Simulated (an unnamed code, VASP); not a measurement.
# TePb: VASP beside the unnamed code

```
Pb Te
1.0
     0.00000    3.25240    3.25240
     3.25240    0.00000    3.25240
     3.25240    3.25240    0.00000
Pb Te
1 1
Direct
  0.00000 0.00000 0.00000
  0.50000 0.50000 0.50000
```

Alike in both runs: task single point; functional r2SCAN; dispersion D3(BJ); k mesh 7 × 7 × 7; occupations fermi-dirac, width 0.05 eV; no spin polarisation.

|  | VASP | unnamed code |
| --- | --- | --- |
| version | VASP 6.6.1 | unnamed code |
| potentials or method | VASP PAW PBE potentials, release 64 (Pb_d, Te) | unnamed-code PAW |
| plane-wave cutoff (eV) | 520 | 500 |
| valence electrons in the cell | 20 | 30 |

```csv
,VASP,unnamed code,unnamed code less VASP
pressure (GPa),-0.3,-0.3,+0.01
```

VASP's potentials were made for PBE, not for r2SCAN. VASP's potentials hold 20 valence electrons a cell and the unnamed code's 30, so a difference there can come from the potentials and not from the codes.

Spin-orbit coupling is off throughout.

Cost of the runs:

- unnamed code: 2.2 s of wall time on 2 threads of an Arm Neoverse V2, started by `dft run input.yaml --threads 2 --pin off --max-ram 5120MiB --backend cpu --events-out ev --progress --plain --runs-dir out`.

Each run was timed once on a shared host, so it is rough. A time includes anything else that the run computed. The unnamed code was a development build.
